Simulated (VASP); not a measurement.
# AlSi16 (a cell with a defect) in VASP: a series of runs

The runs below take AlSi16 (a cell with a defect) through single point, with LDA.

Program: VASP 6.6.1. These are calculated values, not measurements. Logs are shortened: lines on timing, memory, paths and dates and some standing lists are left out, and cuts for length are marked.

### 1 The cell of the first run

The cell holds a defect, 17 atoms: a = 7.679 Å, b = 7.679 Å, c = 7.679 Å, α = 60.00°, β = 60.00°, γ = 60.00°.

### 2 Single point, LDA, collinear spin, zero start

INCAR reads:

```
ALGO = Normal
EDIFF = 1E-6
ENCUT = 520
ISIF = 2
ISMEAR = 0
ISPIN = 2
LASPH = T
LCHARG = F
LORBIT = 11
LREAL = Auto
LWAVE = F
MAGMOM = 0 0 0 0 0 0 0 0 0 0 0 0 0 0 0 0 0
NBANDS = 52
NELM = 150
PREC = Accurate
SIGMA = 0.05
```

KPOINTS reads:

```
k-points
0
Gamma
  2 2 2
```

POSCAR reads:

```
AlSi16
1.0
    0.0000000000      5.4300000000      5.4300000000
    5.4300000000      0.0000000000      5.4300000000
    5.4300000000      5.4300000000      0.0000000000
Si Al
16 1
Direct
   -0.0184731123      0.0056259669      0.0065044199
    0.1231313076      0.1217128913      0.1227016575
    0.0073427256     -0.0226020258      0.5077237569
    0.1230882136      0.1217143646      0.6326187845
    0.0073011971      0.5067369245     -0.0213976980
    0.1230107735      0.6317492634      0.1226831492
    0.0072474217      0.5066503683      0.5074627072
    0.1511377532      0.6153429098      0.6167480663
    0.4976488950      0.0008011971      0.0009573665
    0.6105588398      0.1300131676      0.1299706262
    0.4976070902      0.0007768877      0.5011146409
    0.6285720994      0.1190148250      0.6264339779
    0.4975428177      0.5011654696      0.0008617864
    0.6285704420      0.6262770718      0.1192503683
    0.5150053407      0.4950338858      0.4951874770
    0.6285628913      0.6262474217      0.6263280847
    0.9082790976      0.3629244015      0.3643719153
```

Potentials or basis: VASP PAW LDA potentials, release 64 (Si, Al).

Run with:

```sh
$ cat potpaw_LDA.64/Si/POTCAR potpaw_LDA.64/Al/POTCAR > POTCAR
$ mpirun -np 1 vasp_std > vasp.out
```

OUTCAR:

```text
EDIFF = 1E-6
   ENCUT = 520
   ISIF = 2
   ISMEAR = 0
   ISPIN = 2
   LASPH = T
   LORBIT = 11
   LREAL = Auto
   NELM = 150
   PREC = Accurate

 ion  position               nearest neighbor table
   1  0.982  0.006  0.007-  10 2.33   6 2.35   4 2.35   2 2.35
   2  0.123  0.122  0.123-   1 2.35   9 2.35   5 2.42   3 2.42  17 2.63
   3  0.007  0.977  0.508-   8 2.28  12 2.38   4 2.42   2 2.42  17 2.43
   4  0.123  0.122  0.633-   1 2.35  11 2.35   7 2.42   3 2.42  17 2.63
   5  0.007  0.507  0.979-   8 2.27  14 2.38   6 2.42   2 2.42  17 2.43
   6  0.123  0.632  0.123-   1 2.35  13 2.35   7 2.42   5 2.42  17 2.63
   7  0.007  0.507  0.507-   8 2.27  16 2.38   6 2.42   4 2.42  17 2.43
   8  0.151  0.615  0.617-   5 2.27   7 2.27   3 2.28  15 2.28
   9  0.498  0.001  0.001-  10 2.33   2 2.35  14 2.35  12 2.35
  10  0.611  0.130  0.130-   1 2.33   9 2.33  11 2.33  13 2.33
  11  0.498  0.001  0.501-  10 2.33   4 2.35  12 2.35  16 2.35
  12  0.629  0.119  0.626-  11 2.35   9 2.35  15 2.36   3 2.38  17 2.85
  13  0.498  0.501  0.001-  10 2.33   6 2.35  14 2.35  16 2.35
  14  0.629  0.626  0.119-   9 2.35  13 2.35  15 2.36   5 2.38  17 2.85
  15  0.515  0.495  0.495-   8 2.28  16 2.36  14 2.36  12 2.36  17 2.47
  16  0.629  0.626  0.626-  11 2.35  13 2.35  15 2.36   7 2.38  17 2.86
  17  0.908  0.363  0.364-   3 2.43   5 2.43   7 2.43  15 2.47   2 2.63   4 2.63   6 2.63  12 2.85
                            14 2.85  16 2.86

  LATTYP: Found a face centered cubic cell.
 ALAT       =    10.8600000000

  Lattice vectors:

 A1 = (   0.0000000000,   5.4300000000,   5.4300000000)
 A2 = (   5.4300000000,   0.0000000000,   5.4300000000)
 A3 = (   5.4300000000,   5.4300000000,   0.0000000000)

Analysis of symmetry for initial positions (statically):
=====================================================================
 Subroutine PRICEL returns:
 Original cell was already a primitive cell.

 Routine SETGRP: Setting up the symmetry group for a
 face centered cubic supercell.

 Subroutine GETGRP returns: Found  1 space group operations
 (whereof  1 operations were pure point group operations)
 out of a pool of 48 trial point group operations.

The static configuration has the point symmetry C_1 .

Analysis of symmetry for dynamics (positions and initial velocities):
=====================================================================
 Subroutine PRICEL returns:
 Original cell was already a primitive cell.

 Routine SETGRP: Setting up the symmetry group for a
 face centered cubic supercell.

 Subroutine GETGRP returns: Found  1 space group operations
 (whereof  1 operations were pure point group operations)
 out of a pool of 48 trial point group operations.

The dynamic configuration has the point symmetry C_1 .

Analysis of structural, dynamic, and magnetic symmetry:
=====================================================================
 Subroutine PRICEL returns:
 Original cell was already a primitive cell.

 Routine SETGRP: Setting up the symmetry group for a
 face centered cubic supercell.

 Subroutine GETGRP returns: Found  1 space group operations
 (whereof  1 operations were pure point group operations)
 out of a pool of 48 trial point group operations.

The overall configuration has the point symmetry C_1 .

 Subroutine INISYM returns: Found  1 space group operations
 (whereof  1 operations are pure point group operations),
 and found     1 'primitive' translations

----------------------------------------------------------------------------------------

                                     Primitive cell

  volume of cell :     320.2060

  direct lattice vectors                    reciprocal lattice vectors
     0.000000000  5.430000000  5.430000000    -0.092081031  0.092081031  0.092081031
     5.430000000  0.000000000  5.430000000     0.092081031 -0.092081031  0.092081031
     5.430000000  5.430000000  0.000000000     0.092081031  0.092081031 -0.092081031

  length of vectors
     7.679179644  7.679179644  7.679179644     0.159489025  0.159489025  0.159489025

[... 42 lines left out ...]
  ---------------------------------------------------
  free energy    TOTEN  =       -96.08103385 eV

  energy without entropy =      -96.07398165  energy(sigma->0) =      -96.07750775

 E-fermi :   6.7583     XC(G=0):  -9.8359

 val. band max:        6.7580389942   @ k =   0.0000   0.0000   0.0000
 cond. band min:       6.7586515632   @ k =   0.0000   0.0000   0.0000
 fundamental gap:      0.0006125690
 Fermi energy:         6.7583457017

 spin component 1

 k-point     1 :       0.0000    0.0000    0.0000
  band No.  band energies     occupation
      1      -6.0460      1.00000
      2      -3.6000      1.00000
      3      -3.5794      1.00000
      4      -3.5780      1.00000
      5      -3.5664      1.00000
      6      -2.4227      1.00000
[... 373 lines left out ...]
     44      10.2011      0.00000
     45      10.2733      0.00000
 Fermi energy:         6.7583457017

 spin component 2

 k-point     1 :       0.0000    0.0000    0.0000
  band No.  band energies     occupation
      1      -6.0460      1.00000
      2      -3.6000      1.00000
      3      -3.5794      1.00000
      4      -3.5780      1.00000
      5      -3.5664      1.00000
      6      -2.4227      1.00000
[... 373 lines left out ...]
     44      10.2011      0.00000
     45      10.2733      0.00000
 [bands above 45 left out]

------------------------ aborting loop because EDIFF is reached ----------------------------------------

  FORCE on cell =-STRESS in cart. coord.  units (eV):
  Direction    XX          YY          ZZ          XY          YZ          ZX
  --------------------------------------------------------------------------------------
  -------------------------------------------------------------------------------------
  Total        3.4949184      3.4981323      3.5086531      0.0856720     -0.0588469      0.0632041
  in kB       17.4871140     17.5031950     17.5558366      0.4286667     -0.2944452      0.3162470
  external PRESSURE =      17.5153819 kB  Pullay stress =       0.0000000 kB

 VOLUME and BASIS-vectors are now :
 -----------------------------------------------------------------------------
  energy-cutoff  :      520.00
  volume of cell :      320.21
      direct lattice vectors                 reciprocal lattice vectors
     0.000000000  5.430000000  5.430000000    -0.092081031  0.092081031  0.092081031
     5.430000000  0.000000000  5.430000000     0.092081031 -0.092081031  0.092081031
     5.430000000  5.430000000  0.000000000     0.092081031  0.092081031 -0.092081031

 POSITION                                       TOTAL-FORCE (eV/Angst)
 -----------------------------------------------------------------------------------
      0.06587      5.36501      5.36024        -0.041528      0.041778      0.043495
      1.32717      1.33487      1.32950         0.015843      0.023115      0.028483
      8.06421      2.79681      5.34714        -0.005242      0.005404      0.038653
      4.09603      4.10349      1.32928        -0.022571     -0.014916      0.028492
      8.06539      5.35346      2.79123         0.007309      0.047577     -0.004991
      4.09657      1.33412      4.09835        -0.024747      0.024833     -0.012915
[... 9 lines left out ...]
      6.80148      6.81406      6.81362        -0.016306      0.004509      0.000493
      3.94922      6.91050      6.90264         0.130193     -0.129405     -0.118953
 -----------------------------------------------------------------------------------
    total drift:                                0.000462     -0.000925      0.000927

  FREE ENERGIE OF THE ION-ELECTRON SYSTEM (eV)
  ---------------------------------------------------
  free  energy   TOTEN  =       -96.0810338509 eV

  energy  without entropy=      -96.0739816462  energy(sigma->0) =      -96.07750775

 total charge

# of ion       s       p       d       tot
------------------------------------------
    1        0.754   0.954   0.000   1.707
    2        0.752   0.932   0.000   1.684
    3        0.768   0.947   0.000   1.715
    4        0.752   0.932   0.000   1.684
    5        0.768   0.947   0.000   1.715
    6        0.752   0.932   0.000   1.684
[... 9 lines left out ...]
   16        0.751   0.939   0.000   1.690
   17        0.515   0.346   0.000   0.862
--------------------------------------------------
tot         12.608  15.557   0.000  28.165

 magnetization (x)

# of ion       s       p       d       tot
------------------------------------------
    1       -0.000  -0.000   0.000  -0.000
    2       -0.000  -0.000   0.000  -0.000
    3        0.000   0.000   0.000   0.000
    4       -0.000  -0.000   0.000  -0.000
    5       -0.000  -0.000   0.000  -0.000
    6       -0.000  -0.000   0.000  -0.000
[... 9 lines left out ...]
   16        0.000   0.000   0.000   0.000
   17       -0.000   0.000   0.000   0.000
--------------------------------------------------
tot         -0.000  -0.000   0.000  -0.000
```

Run time: 4.4 min. Hardware: 1 thread of Intel Xeon 6975P-C (Granite Rapids), shared host; peak memory 0.47 GiB.

What came out:

```yaml
Free_energy: -96.0810 eV
Pressure: 1.8 GPa
Largest_force: 0.219 eV/Å
Net_moment: 0.00 μB per cell
Valence_electrons_inside_the_program's_atomic_spheres: Si 1.71, 1.68, 1.72, 1.76, 1.69, 1.73 (each value once); Al 0.86
```

Forces in eV/Å, atoms in the order of the input:
```
Si  -0.042  0.042  0.043
Si   0.016  0.023  0.028
Si  -0.005  0.005  0.039
Si  -0.023 -0.015  0.028
Si   0.007  0.048 -0.005
Si  -0.025  0.025 -0.013
Si  -0.045 -0.005 -0.003
Si   0.049 -0.049 -0.034
Si  -0.006  0.023  0.021
Si  -0.043  0.042  0.039
Si  -0.025  0.006  0.021
Si  -0.002  0.001  0.012
Si  -0.025  0.024  0.004
Si  -0.006  0.015  0.001
Si   0.060 -0.061 -0.063
Si  -0.016  0.005  0.000
Al   0.130 -0.129 -0.119
```

Caveat: the k points lie up to 0.50 Å⁻¹ apart; no moment was typed at the start, so none could form.

### 3 Single point, LDA, collinear spin, zero start

INCAR reads:

```
PREC     = Accurate       # precision mode
ENCUT    = 520            # plane-wave cutoff, eV
EDIFF    = 1E-7           # SCF threshold, eV
ISMEAR   = 0              # smearing method
SIGMA    = 0.05           # smearing width, eV
LREAL    = Auto         
LASPH    = T              # aspherical terms in the spheres
NELM     = 150            # most SCF steps
ALGO     = Normal         # electronic algorithm
ISIF     = 2              # what is computed and relaxed
LWAVE    = F              # write WAVECAR
LCHARG   = F              # write CHGCAR
ISPIN    = 2              # spin polarisation
MAGMOM   = 0 0 0 0 0 0 0 0 0 0 0 0 0 0 0 0 0 # initial moments
LORBIT   = 11             # projections on sites
GGA      = CA             # functional
NBANDS   = 52             # bands
```

KPOINTS reads:

```
Automatic mesh
0
Gamma
  2 2 2
```

POSCAR reads:

```
AlSi16
1.0
    0.0000000000      5.4300000000      5.4300000000
    5.4300000000      0.0000000000      5.4300000000
    5.4300000000      5.4300000000      0.0000000000
Si Al
16 1
Direct
   -0.0321452118      0.0100534991      0.0110656538
    0.1210000921      0.1192406077      0.1201770718
    0.0067976059     -0.0289670350      0.5111364641
    0.1209869245      0.1192517495      0.6396392265
    0.0069078269      0.5102846225     -0.0281982505
    0.1210175875      0.6387395028      0.1201553407
    0.0069059853      0.5102424494      0.5110689687
    0.1687031308      0.6095646409      0.6108469613
    0.4943720994      0.0003142726      0.0002002762
    0.5968526703      0.1346036832      0.1344988950
    0.4943556169      0.0003119705      0.5055725599
    0.6304354512      0.1167474217      0.6266301105
    0.4943535912      0.5056738490      0.0002069982
    0.6304045120      0.6267225599      0.1167100368
    0.5380976980      0.4875302947      0.4873993554
    0.6303848987      0.6267173112      0.6265990792
    0.9513133517      0.3486290055      0.3499984346
```

Potentials or basis: VASP PAW LDA potentials, release 64 (Si, Al).

Run with:

```sh
$ cat potpaw_LDA.64/Si/POTCAR potpaw_LDA.64/Al/POTCAR > POTCAR
$ mpirun -np 1 vasp_std > vasp.out
```

Run time: 4.3 min. Hardware: 1 thread of Intel Xeon 6975P-C (Granite Rapids), shared host; peak memory 0.48 GiB.

Results (log left out):

| Property | Result |
| --- | --- |
| Free energy | -95.9075 eV |
| Pressure | 1.7 GPa |
| Largest force | 0.708 eV/Å |
| Net moment | 0.00 μB per cell |
| Valence electrons inside the program's atomic spheres | Si 1.71, 1.69, 1.75, 1.72, 1.70 (each value once); Al 0.87 |

Forces on the atoms (eV/Å):
```
Si  -0.059  0.061  0.069
Si   0.058  0.037  0.046
Si  -0.065  0.066  0.030
Si  -0.036 -0.059  0.046
Si  -0.030  0.057  0.037
Si  -0.043  0.044 -0.071
Si  -0.059  0.028  0.034
Si   0.004  0.001  0.036
Si   0.002  0.031  0.026
Si  -0.071  0.069  0.065
Si  -0.033 -0.002  0.026
Si  -0.023  0.022  0.012
Si  -0.032  0.030 -0.002
Si  -0.032  0.015  0.025
Si   0.013 -0.015 -0.023
Si  -0.017  0.032  0.026
Al   0.422 -0.418 -0.384
```

Stress tensor (GPa, compression positive):
```
 1.72  0.28  0.26
 0.28  1.72 -0.26
 0.26 -0.26  1.74
```

Levels at points of the mesh, in eV from the Fermi level:
Spin up:
| k point | band 31 | band 32 | band 33 | band 34 | band 35 | band 36 |
| --- | --- | --- | --- | --- | --- | --- |
| (0.00, 0.00, 0.00) | -0.74 | -0.71 | -0.71 | -0.46 | -0.19 | -0.19 |
| (0.50, 0.00, 0.00) | -1.36 | -1.36 | -0.58 | 0.16 | 0.35 | 0.35 |
| (0.00, 0.50, 0.00) | -1.41 | -1.37 | -0.50 | 0.24 | 0.31 | 0.70 |
| (0.00, 0.00, 0.50) | -1.41 | -1.37 | -0.50 | 0.25 | 0.31 | 0.70 |
| (0.50, 0.50, 0.50) | -1.41 | -1.37 | -0.50 | 0.25 | 0.31 | 0.70 |
| (0.50, 0.50, 0.00) | -1.97 | -1.82 | -0.23 | 0.14 | 1.00 | 1.33 |
| (0.00, 0.50, 0.50) | -1.97 | -1.82 | -0.23 | 0.14 | 1.00 | 1.33 |
| (0.50, 0.00, 0.50) | -1.97 | -1.82 | -0.23 | 0.14 | 1.00 | 1.33 |
Spin down:
```tsv
k point	band 31	band 32	band 33	band 34	band 35	band 36
(0.00, 0.00, 0.00)	-0.74	-0.71	-0.71	-0.46	-0.19	-0.19
(0.50, 0.00, 0.00)	-1.36	-1.36	-0.58	0.16	0.35	0.35
(0.00, 0.50, 0.00)	-1.41	-1.37	-0.50	0.24	0.31	0.70
(0.00, 0.00, 0.50)	-1.41	-1.37	-0.50	0.25	0.31	0.70
(0.50, 0.50, 0.50)	-1.41	-1.37	-0.50	0.25	0.31	0.70
(0.50, 0.50, 0.00)	-1.97	-1.82	-0.23	0.14	1.00	1.33
(0.00, 0.50, 0.50)	-1.97	-1.82	-0.23	0.14	1.00	1.33
(0.50, 0.00, 0.50)	-1.97	-1.82	-0.23	0.14	1.00	1.33
```

Caveat: the k points lie up to 0.50 Å⁻¹ apart; no moment was typed at the start, so none could form.

### 4 Single point, LDA, collinear spin, zero start

INCAR reads:

```
ALGO = Normal
EDIFF = 1E-7
ENCUT = 520
GGA = CA
ISIF = 2
ISMEAR = 0
ISPIN = 2
LASPH = True
LCHARG = True
LELF = True
LORBIT = 11
LREAL = Auto
LVHAR = True
LWAVE = False
MAGMOM = 0 0 0 0 0 0 0 0 0 0 0 0 0 0 0 0 0
NBANDS = 52
NELM = 150
PREC = Accurate
SIGMA = 0.05
```

KPOINTS reads:

```
k-points
0
Gamma
  2 2 2
```

POSCAR reads:

```
AlSi16
1.0
    0.0000000000      5.4300000000      5.4300000000
    5.4300000000      0.0000000000      5.4300000000
    5.4300000000      5.4300000000      0.0000000000
Si Al
16 1
Direct
   -0.0401057090      0.0127230203      0.0136694291
    0.1218010129      0.1157930939      0.1165558932
    0.0048441068     -0.0292717311      0.5122345304
    0.1218099448      0.1157795580      0.6458893186
    0.0048463168      0.5114225599     -0.0283678637
    0.1218526703      0.6449952118      0.1165876611
    0.0048479742      0.5114258748      0.5121457643
    0.1716143646      0.6087933702      0.6097502762
    0.4936054328     -0.0005262431     -0.0008183241
    0.5880282689      0.1376196133      0.1373873849
    0.4935963168     -0.0005162063      0.5081574586
    0.6310762431      0.1168883978      0.6262314917
    0.4936320442      0.5083891344     -0.0007955801
    0.6310486188      0.6265151013      0.1166322284
    0.5454370166      0.4851545120      0.4849060773
    0.6310205341      0.6265091160      0.6262267956
    1.0063983425      0.3304406998      0.3315012891
```

Run with:

```sh
$ cat potpaw_LDA.64/Si/POTCAR potpaw_LDA.64/Al/POTCAR > POTCAR
$ mpirun -np 1 vasp_std > vasp.out
```

Run time: 4.1 min. Hardware: 1 thread of Intel Xeon 6975P-C (Granite Rapids), shared host; peak memory 0.48 GiB.

Results (log left out):

```yaml
Free_energy: -95.5660 eV
Pressure: 1.9 GPa
Largest_force: 0.947 eV/Å
Net_moment: 0.00 μB per cell
Valence_electrons_inside_the_program's_atomic_spheres: Si 1.71, 1.69, 1.70, 1.73, 1.72 (each value once); Al 0.88
```

Forces on the atoms (eV/Å):
```
Si  -0.026  0.031  0.036
Si   0.040  0.042  0.046
Si  -0.077  0.080 -0.013
Si  -0.044 -0.049  0.050
Si  -0.073 -0.010  0.079
Si  -0.045  0.047 -0.052
Si  -0.001  0.065  0.069
Si  -0.069  0.078  0.084
Si  -0.014  0.012  0.008
Si  -0.057  0.056  0.053
Si  -0.015  0.014  0.008
Si  -0.033  0.032  0.021
Si  -0.015  0.012  0.013
Si  -0.033  0.023  0.028
Si  -0.080  0.077  0.074
Si  -0.022  0.033  0.030
Al   0.562 -0.545 -0.532
```

Stress tensor (GPa, compression positive):
```
 1.88  0.52  0.52
 0.52  1.89 -0.51
 0.52 -0.51  1.89
```

Levels at points of the mesh, in eV from the Fermi level:
Spin up:
| k point | band 29 | band 30 | band 31 | band 32 | band 33 | band 34 | band 35 | band 36 | band 37 | band 38 |
| --- | --- | --- | --- | --- | --- | --- | --- | --- | --- | --- |
| (0.00, 0.00, 0.00) | -1.56 | -1.49 | -0.95 | -0.73 | -0.73 | -0.58 | -0.21 | -0.21 | 0.01 | 0.01 |
| (0.50, 0.00, 0.00) | -1.49 | -1.49 | -1.37 | -1.37 | -0.55 | 0.21 | 0.31 | 0.31 | 1.00 | 1.00 |
| (0.00, 0.50, 0.00) | -1.51 | -1.49 | -1.45 | -1.42 | -0.41 | 0.09 | 0.29 | 0.56 | 0.74 | 0.86 |
| (0.00, 0.00, 0.50) | -1.51 | -1.49 | -1.45 | -1.42 | -0.41 | 0.09 | 0.29 | 0.56 | 0.74 | 0.86 |
| (0.50, 0.50, 0.50) | -1.51 | -1.49 | -1.45 | -1.42 | -0.41 | 0.09 | 0.29 | 0.56 | 0.74 | 0.86 |
| (0.50, 0.50, 0.00) | -2.14 | -2.04 | -1.99 | -1.84 | -0.17 | 0.05 | 0.94 | 1.38 | 1.46 | 1.50 |
| (0.00, 0.50, 0.50) | -2.14 | -2.04 | -1.99 | -1.84 | -0.17 | 0.05 | 0.94 | 1.39 | 1.46 | 1.50 |
| (0.50, 0.00, 0.50) | -2.14 | -2.04 | -1.99 | -1.84 | -0.17 | 0.05 | 0.94 | 1.39 | 1.46 | 1.50 |
Spin down:
```
           k point  band 31  band 32  band 33  band 34  band 35  band 36
(0.00, 0.00, 0.00)    -0.95    -0.73    -0.73    -0.58    -0.21    -0.21
(0.50, 0.00, 0.00)    -1.37    -1.37    -0.55     0.21     0.31     0.31
(0.00, 0.50, 0.00)    -1.45    -1.42    -0.41     0.09     0.29     0.56
(0.00, 0.00, 0.50)    -1.45    -1.42    -0.41     0.09     0.29     0.56
(0.50, 0.50, 0.50)    -1.45    -1.42    -0.41     0.09     0.29     0.56
(0.50, 0.50, 0.00)    -1.99    -1.84    -0.17     0.05     0.94     1.38
(0.00, 0.50, 0.50)    -1.99    -1.84    -0.17     0.05     0.94     1.39
(0.50, 0.00, 0.50)    -1.99    -1.84    -0.17     0.05     0.94     1.39
```

Caveat: the k points lie up to 0.50 Å⁻¹ apart; no moment was typed at the start, so none could form.

### 5 Overview

```tsv
cell	gap on the mesh (eV)	pressure (GPa)	moment (μB)	largest force (eV/Å)
as given, atomic positions A	none	1.8	0.00	0.22
as given, atomic positions B	none	1.7	0.00	0.71
as given, atomic positions C	none	1.9	0.00	0.95
```

Alike in all rows: task single point; level LDA; potentials or basis VASP PAW LDA potentials, release 64 (Si, Al); spin collinear, zero start; k mesh 2 × 2 × 2; cutoff (eV) 520; smearing gaussian 0.05 eV.

Caveats: all runs use coarse meshes; no moment was typed at the start, so none could form.

Total energies depend on the potentials used, so only differences within one code and one set of settings carry meaning.

The gap in the log of VASP goes by the Fermi energy; the results here count the filled bands.